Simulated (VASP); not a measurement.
# CoBrO: single point with PBEsol

Crystal: CoBrO.

```
CELL_PARAMETERS angstrom
3.68766 0.00000 0.00000
0.00000 3.39553 0.00000
0.00000 0.00000 8.30527
ATOMIC_POSITIONS crystal
Co 0.25000 0.75000 0.11080
Co 0.75000 0.25000 0.88920
O 0.25000 0.25000 0.94500
O 0.75000 0.75000 0.05500
Br 0.25000 0.25000 0.32800
Br 0.75000 0.75000 0.67200
```

```
Program             : VASP 6.6.1
Task                : single point
Functional          : PBEsol
Potentials or basis : VASP PAW PBE potentials, release 64 (Co, O, Br)
Cutoff              : 520 eV
k mesh              : 5 × 5 × 2
Occupations         : fermi-dirac, width 0.1 eV
Spin                : no spin polarisation
```

```yaml
Pressure: -13.3 GPa
Largest_force: 1.412 eV/Å
Band_gap_on_the_k_mesh: zero (bands 22 and 23 overlap by 0.32 eV)
```

Forces in eV/Å, atoms in the order of the input:
```
Co   0.000  0.000 -0.499
Co   0.000  0.000  0.499
O    0.000  0.000  0.732
O    0.000  0.000 -0.732
Br   0.000  0.000 -1.412
Br   0.000  0.000  1.412
```

Stress tensor (GPa, compression positive):
```
-10.19   0.00   0.00
  0.00 -14.90   0.00
  0.00   0.00 -14.75
```

Levels at points of the mesh, in eV from the Fermi level:
```tsv
k point	band 19	band 20	band 21	band 22	band 23	band 24	band 25	band 26
(0.00, 0.00, 0.00)	-0.89	-0.86	0.14	0.15	0.31	0.63	0.75	0.76
(0.00, 0.00, 0.50)	-0.89	-0.85	-0.01	0.03	0.29	0.48	0.90	0.93
```

Wall time 71 s on 1 thread of Intel(R) Xeon(R) Platinum 8375C CPU @ 2.90GHz (Ice Lake) (shared host), peak memory 0.23 GiB.

Caveat: the k points lie up to 0.38 Å⁻¹ apart; the PAW data sets were made with another functional, which shifts forces and pressure a little; this functional lacks dispersion, which binds the layers, so the pressure and a relaxed spacing across them are unreliable; the run has no spin polarisation; semilocal functionals often make such compounds metallic where correlation or magnetic order opens a gap, which also shifts bond lengths. With open d or f shells a metallic result of PBEsol can be an artefact of self-interaction; +U or a hybrid may open a gap.
